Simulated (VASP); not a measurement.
# ZnSn2N3 (P-4m2) in VASP: single point with PBE

Aim: the single point of ZnSn2N3 with PBE.

Everything below comes from runs of VASP 6.6.1. Logs are shortened: lines on timing, memory, paths and dates and some standing lists are left out, and cuts for length are marked.

### Step 1. The cell of the first run

The structure is tetragonal, space group P-4m2 (No. 115). The conventional cell has a = 3.151 Å, b = 3.151 Å, c = 8.215 Å, α = 90.00°, β = 90.00°, γ = 90.00°. Zn (site symmetry -4m2) has 4 N at 2.23 Å within 2.9 Å. Within 3.0 Å of Sn (site symmetry 2mm) lie 5 N at 2.26 to 2.32 Å. N (site symmetry 2mm) has 5 Sn at 2.26 to 2.32 Å and 4 N at 2.95 Å within 3.0 Å. N (site symmetry -4m2) has 4 Zn at 2.23 Å within 2.9 Å.

The cell was generated, and may not be a known phase.

### Step 2. Single point, PBE

INCAR reads:

```
SYSTEM = ZnSn2N3
ALGO     = Normal         ! electronic algorithm
EDIFF    = 1E-6           ! SCF threshold, eV
ENCUT    = 600            ! plane-wave cutoff, eV
GGA      = PE             ! functional
GGA_COMPAT= .False.      
ISIF     = 2              ! what is computed and relaxed
ISMEAR   = 0              ! smearing method
LASPH    = .True.         ! aspherical terms in the spheres
LCHARG   = .True.         ! write CHGCAR
LELF     = .True.         ! ELF
LREAL    = .False.        ! projectors in reciprocal space
LVHAR    = .True.       
LWAVE    = .False.        ! write WAVECAR
NBANDS   = 36             ! bands
NELM     = 120            ! most SCF steps
PREC     = Accurate       ! precision mode
SIGMA    = 0.2            ! smearing width, eV
```

KPOINTS reads:

```
k-points
0
Gamma
  5 5 2
  0 0 0
```

POSCAR reads:

```
ZnSn2N3
1.0
    3.1511096380      0.0000000000      0.0000000000
    0.0000000000      3.1511096380      0.0000000000
    0.0000000000      0.0000000000      8.2145767399
Zn Sn N
1 2 3
Direct
    0.0000000000      0.0000000000      0.0000000000
    0.5000000000      0.0000000000      0.3351142090
    0.0000000000      0.5000000000      0.6648857910
    0.5000000000      0.0000000000      0.6181189350
    0.0000000000      0.5000000000      0.3818810650
    0.5000000000      0.5000000000      0.0000000000
```

Potentials or basis: VASP PAW PBE potentials, release 64 (Zn, Sn_d, N).

On the command line:

```
$ cat potpaw_PBE.64/Zn/POTCAR potpaw_PBE.64/Sn_d/POTCAR potpaw_PBE.64/N/POTCAR > POTCAR
$ mpirun -np 1 vasp_std > vasp.out
```

OUTCAR:

```text
SYSTEM = ZnSn2N3
   EDIFF = 1E-6
   ENCUT = 600
   GGA = PE
   ISIF = 2
   ISMEAR = 0
   LASPH = .True.
   LREAL = .False.
   NELM = 120
   PREC = Accurate

 ion  position               nearest neighbor table
   1  0.000  0.000  0.000-   6 2.23   6 2.23   6 2.23   6 2.23   3 3.17   2 3.17   2 3.17   3 3.17

   2  0.500  0.000  0.335-   5 2.26   5 2.26   5 2.26   5 2.26   4 2.32   1 3.17   1 3.17   3 3.51
                             3 3.51   3 3.51   3 3.51
   3  0.000  0.500  0.665-   4 2.26   4 2.26   4 2.26   4 2.26   5 2.32   1 3.17   1 3.17   2 3.51
                             2 3.51   2 3.51   2 3.51
   4  0.500  0.000  0.618-   3 2.26   3 2.26   3 2.26   3 2.26   2 2.32
   5  0.000  0.500  0.382-   2 2.26   2 2.26   2 2.26   2 2.26   3 2.32
   6  0.500  0.500  0.000-   1 2.23   1 2.23   1 2.23   1 2.23

  LATTYP: Found a simple tetragonal cell.
 ALAT       =     3.1511096380
 C/A-ratio  =     2.6068838230

  Lattice vectors:

 A1 = (   3.1511096380,   0.0000000000,   0.0000000000)
 A2 = (   0.0000000000,   3.1511096380,   0.0000000000)
 A3 = (   0.0000000000,   0.0000000000,   8.2145767399)

Analysis of symmetry for initial positions (statically):
=====================================================================
 Subroutine PRICEL returns:
 Original cell was already a primitive cell.

 Routine SETGRP: Setting up the symmetry group for a
 simple tetragonal supercell.

 Subroutine GETGRP returns: Found  8 space group operations
 (whereof  8 operations were pure point group operations)
 out of a pool of 16 trial point group operations.

The static configuration has the point symmetry D_2d.

Analysis of symmetry for dynamics (positions and initial velocities):
=====================================================================
 Subroutine PRICEL returns:
 Original cell was already a primitive cell.

 Routine SETGRP: Setting up the symmetry group for a
 simple tetragonal supercell.

 Subroutine GETGRP returns: Found  8 space group operations
 (whereof  8 operations were pure point group operations)
 out of a pool of 16 trial point group operations.

The dynamic configuration has the point symmetry D_2d.

 Subroutine INISYM returns: Found  8 space group operations
 (whereof  8 operations are pure point group operations),
 and found     1 'primitive' translations

----------------------------------------------------------------------------------------

                                     Primitive cell

  volume of cell :      81.5666

  direct lattice vectors                    reciprocal lattice vectors
     3.151109638  0.000000000  0.000000000     0.317348526  0.000000000  0.000000000
     0.000000000  3.151109638  0.000000000     0.000000000  0.317348526  0.000000000
     0.000000000  0.000000000  8.214576740     0.000000000  0.000000000  0.121734817

  length of vectors
     3.151109638  3.151109638  8.214576740     0.317348526  0.317348526  0.121734817

  position of ions in fractional coordinates (direct lattice)
     0.000000000  0.000000000  0.000000000
     0.500000000  0.000000000  0.335114209
     0.000000000  0.500000000  0.664885791
     0.500000000  0.000000000  0.618118935
     0.000000000  0.500000000  0.381881065
     0.500000000  0.500000000  0.000000000

  ion indices of the primitive-cell ions
   primitive index   ion index
                 1           1
                 2           2
                 3           3
                 4           4
                 5           5
                 6           6

----------------------------------------------------------------------------------------

 KPOINTS: k-points

Automatic generation of k-mesh.
 Grid dimensions read from file:
 generate k-points for:    5    5    2

 Generating k-lattice:

  Cartesian coordinates                     Fractional coordinates (reciprocal lattice)
     0.063469705  0.000000000  0.000000000     0.200000000  0.000000000  0.000000000
     0.000000000  0.063469705  0.000000000     0.000000000  0.200000000  0.000000000
     0.000000000  0.000000000  0.060867409     0.000000000  0.000000000  0.500000000

  Length of vectors
     0.063469705  0.063469705  0.060867409

  Shift w.r.t. Gamma in fractional coordinates (k-lattice)
     0.000000000  0.000000000  0.000000000

 Subroutine IBZKPT returns following result:
 ===========================================

 Found     12 irreducible k-points:

 Following reciprocal coordinates:
            Coordinates               Weight
  0.000000  0.000000  0.000000      1.000000
  0.200000  0.000000  0.000000      4.000000
  0.400000  0.000000  0.000000      4.000000
  0.200000  0.200000  0.000000      4.000000
  0.400000  0.200000  0.000000      8.000000
  0.400000  0.400000  0.000000      4.000000
  0.000000  0.000000  0.500000      1.000000
  0.200000  0.000000  0.500000      4.000000
  0.400000  0.000000  0.500000      4.000000
  0.200000  0.200000  0.500000      4.000000
  0.400000  0.200000  0.500000      8.000000
  0.400000  0.400000  0.500000      4.000000
   k-points           NKPTS =     12   k-points in BZ     NKDIM =     12   number of bands    NBANDS=     36
   number of dos      NEDOS =    301   number of ions     NIONS =      6
   total plane-waves  NPLWV =  54880
   dimension x,y,z NGX =    28 NGY =   28 NGZ =   70
   dimension x,y,z NGXF=    56 NGYF=   56 NGZF=  140
   ions per type =               1   2   3
   NGX,Y,Z   is equivalent  to a cutoff of  14.77, 14.77, 14.17 a.u.
   NGXF,Y,Z  is equivalent  to a cutoff of  29.54, 29.54, 28.33 a.u.
 SYSTEM =  ZnSn2N3
   PREC   = accura    normal or accurate (medium, high low for compatibility)
   ISTART =      0    job   : 0-new  1-cont  2-samecut
   ICHARG =      2    charge: 1-file 2-atom 10-const
   ISPIN  =      1    spin polarized calculation?
   LNONCOLLINEAR =      F non collinear calculations
   LSORBIT =      F    spin-orbit coupling
   LASPH  =      T    aspherical Exc in radial PAW
   ENCUT  =  600.0 eV  44.10 Ry    6.64 a.u.   6.29  6.29 16.41*2*pi/ulx,y,z
   NELM   =    120;   NELMIN=  2; NELMDL= -5     # of ELM steps
   EDIFF  = 0.1E-05   stopping-criterion for ELM
   LREAL  =      F    real-space projection
   EDIFFG = 0.1E-04   stopping-criterion for IOM
   NSW    =      0    number of steps for IOM
   IBRION =     -1    ionic relax: 0-MD 1-quasi-New 2-CG
   NFREE  =      0    steps in history (QN), initial steepest desc. (CG)
   ISIF   =      2    stress and relaxation
   ISYM   =      2    0-nonsym 1-usesym 2-fastsym
   POTIM  = 0.5000    time-step for ionic-motion
   TEBEG  =    0.0;   TEEND  =   0.0 temperature during run
   PSTRESS=    0.0 pullay stress
   NELECT =      55.0000    total number of electrons
   NUPDOWN=      -1.0000    fix difference up-down
   EMIN   =  10.00;   EMAX   =-10.00  energy-range for DOS
   EFERMI =   0.00;   METHOD = LEGACY
   ISMEAR =     0;   SIGMA  =   0.20  broadening in eV -4-tet -1-fermi 0-gaus
   EFERMI_NEDOS =   21; number of points for ismear=-14 and -15
   IALGO  =     38    algorithm
   IMIX   =      4    mixing-type and parameters
     AMIX     =   0.40;   BMIX     =  1.00
     AMIX_MAG =   1.60;   BMIX_MAG =  1.00
  volume/ion in A,a.u.               =      13.59        91.74
  Fermi-wavevector in a.u.,A,eV,Ry     =   1.435572  2.712838 28.039798  2.060867
  Thomas-Fermi vector in A             =   2.554856
   LORBIT       =      0    0 simple, 1 ext, 2 COOP (PROOUT), +10 PAW based schemes
   GGA     = PE    functional components
   LHFCALC =     F    Hartree Fock is set to
   AEXX    =    0.0000 exact exchange contribution
   IVDW    =     0    specifies the selected vdW correction
   LEPSILON=     F    determine dielectric tensor
   LRPA    =     F    only Hartree local field effects (RPA)
 non-spin polarized calculation
 Gauss-broadening in eV      SIGMA  =   0.20
  energy-cutoff  :      600.00
  volume of cell :       81.57
 maximum number of plane-waves:      2738
 NGX is ok and might be reduce to    28

 number of electron      55.0000004 magnetization

 Free energy of the ion-electron system (eV)
  ---------------------------------------------------
  ext. energy  EPLUGINS =         0.00000000
  ---------------------------------------------------
  free energy    TOTEN  =       -29.35936107 eV

  energy without entropy =      -29.29382191  energy(sigma->0) =      -29.32659149

 E-fermi :   7.5909     XC(G=0): -11.4719

 val. band max:        7.5390030538   @ k =   0.4000   0.0000   0.5000
 cond. band min:       7.5928933065   @ k =   0.4000   0.2000   0.0000
 fundamental gap:      0.0538902527
 Fermi energy:         7.5908662797

 k-point     1 :       0.0000    0.0000    0.0000
  band No.  band energies     occupation
      1     -14.4917      2.00000
      2     -14.4117      2.00000
      3     -14.3866      2.00000
      4     -14.3295      2.00000
      5     -14.1722      2.00000
      6     -14.1722      2.00000
[... 28 lines left out ...]
     35      17.0171      0.00000
     36      17.0171      0.00000

 k-point     2 :       0.2000    0.0000    0.0000
  band No.  band energies     occupation
      1     -14.4413      2.00000
      2     -14.3535      2.00000
      3     -14.3323      2.00000
      4     -14.2548      2.00000
      5     -14.1947      2.00000
      6     -14.1741      2.00000
[... 28 lines left out ...]
     35      16.0062      0.00000
     36      16.0425      0.00000

 k-point     3 :       0.4000    0.0000    0.0000
  band No.  band energies     occupation
      1     -14.3813      2.00000
      2     -14.3450      2.00000
      3     -14.2748      2.00000
      4     -14.2473      2.00000
      5     -14.2284      2.00000
      6     -14.2259      2.00000
[... 28 lines left out ...]
     35      14.7249      0.00000
     36      15.1466      0.00000

 k-point     4 :       0.2000    0.2000    0.0000
  band No.  band energies     occupation
      1     -14.3916      2.00000
      2     -14.2805      2.00000
      3     -14.2565      2.00000
      4     -14.2486      2.00000
      5     -14.2224      2.00000
      6     -14.2059      2.00000
[... 28 lines left out ...]
     35      14.2832      0.00000
     36      15.2115      0.00000

 k-point     5 :       0.4000    0.2000    0.0000
  band No.  band energies     occupation
      1     -14.3948      2.00000
      2     -14.3592      2.00000
      3     -14.2633      2.00000
      4     -14.2487      2.00000
      5     -14.2428      2.00000
      6     -14.2304      2.00000
[... 187 lines left out ...]
 k-point    10 :       0.2000    0.2000    0.5000
  band No.  band energies     occupation
      1     -14.3920      2.00000
      2     -14.2805      2.00000
      3     -14.2565      2.00000
      4     -14.2482      2.00000
      5     -14.2224      2.00000
      6     -14.2057      2.00000
[... 28 lines left out ...]
     35      14.6734      0.00000
     36      14.8475      0.00000

 k-point    11 :       0.4000    0.2000    0.5000
  band No.  band energies     occupation
      1     -14.3948      2.00000
      2     -14.3592      2.00000
      3     -14.2633      2.00000
      4     -14.2488      2.00000
      5     -14.2429      2.00000
      6     -14.2300      2.00000
[... 28 lines left out ...]
     35      14.9625      0.00000
     36      15.6203      0.00000

 k-point    12 :       0.4000    0.4000    0.5000
  band No.  band energies     occupation
      1     -14.5425      2.00000
      2     -14.5341      2.00000
      3     -14.2817      2.00000
      4     -14.2613      2.00000
      5     -14.1844      2.00000
      6     -14.1610      2.00000
[... 28 lines left out ...]
     35      14.6764      0.00000
     36      15.0262      0.00000

------------------------ aborting loop because EDIFF is reached ----------------------------------------

  FORCE on cell =-STRESS in cart. coord.  units (eV):
  Direction    XX          YY          ZZ          XY          YZ          ZX
  --------------------------------------------------------------------------------------
  -------------------------------------------------------------------------------------
  Total        0.0319879      0.0319879      0.3064162      0.0000000     -0.0000000      0.0000000
  in kB        0.6283239      0.6283239      6.0188024      0.0000000     -0.0000000      0.0000000
  external PRESSURE =       2.4251501 kB  Pullay stress =       0.0000000 kB

 VOLUME and BASIS-vectors are now :
 -----------------------------------------------------------------------------
  energy-cutoff  :      600.00
  volume of cell :       81.57
      direct lattice vectors                 reciprocal lattice vectors
     3.151109638  0.000000000  0.000000000     0.317348526  0.000000000  0.000000000
     0.000000000  3.151109638  0.000000000     0.000000000  0.317348526  0.000000000
     0.000000000  0.000000000  8.214576740     0.000000000  0.000000000  0.121734817

 POSITION                                       TOTAL-FORCE (eV/Angst)
 -----------------------------------------------------------------------------------
      0.00000      0.00000      0.00000        -0.000000      0.000000      0.000000
      1.57555      0.00000      2.75282        -0.000000      0.000000     -0.053751
      0.00000      1.57555      5.46176        -0.000000      0.000000      0.053751
      1.57555      0.00000      5.07759        -0.000000      0.000000     -0.008852
      0.00000      1.57555      3.13699        -0.000000      0.000000      0.008852
      1.57555      1.57555      0.00000         0.000000     -0.000000      0.000000
 -----------------------------------------------------------------------------------
    total drift:                               -0.000000      0.000000      0.000000

  FREE ENERGIE OF THE ION-ELECTRON SYSTEM (eV)
  ---------------------------------------------------
  free  energy   TOTEN  =       -29.3593610732 eV

  energy  without entropy=      -29.2938219111  energy(sigma->0) =      -29.32659149
```

Run time: 1.9 min. Hardware: 1 thread of Intel Xeon (Emerald Rapids), shared host; peak memory 0.24 GiB.

Results:

* Free energy: -29.3594 eV
* Pressure: 0.2 GPa
* Largest force: 0.054 eV/Å
* Band gap on the k mesh: zero (an odd number of electrons rules out a gap without spin polarisation)

Forces in eV/Å, atoms in the order of the input:
```
Zn   0.000  0.000  0.000
Sn   0.000  0.000 -0.054
Sn   0.000  0.000  0.054
N    0.000  0.000 -0.009
N    0.000  0.000  0.009
N    0.000  0.000  0.000
```

Stress tensor (GPa, compression positive):
```
0.06 0.00 0.00
0.00 0.06 0.00
0.00 0.00 0.60
```

Levels at points of the mesh, in eV from the Fermi level:
| k point | band 24 | band 25 | band 26 | band 27 | band 28 | band 29 | band 30 | band 31 |
| --- | --- | --- | --- | --- | --- | --- | --- | --- |
| (0.00, 0.00, 0.00) | -2.74 | -2.63 | -2.46 | -1.25 | -1.25 | 1.08 | 1.32 | 2.92 |
| (0.00, 0.00, 0.50) | -2.76 | -2.76 | -1.24 | -1.24 | -0.63 | -0.29 | 1.24 | 4.44 |

Caveat: the k points lie up to 0.40 Å⁻¹ apart, too coarse for converged energies and pressures of a metal; spin-orbit coupling is left out, which moves the levels of the heavy elements; an odd number of electrons without spin polarisation forces a metal; a magnetic or distorted state may lie lower.

The gap in the log of VASP goes by the Fermi energy; the results here count the filled bands.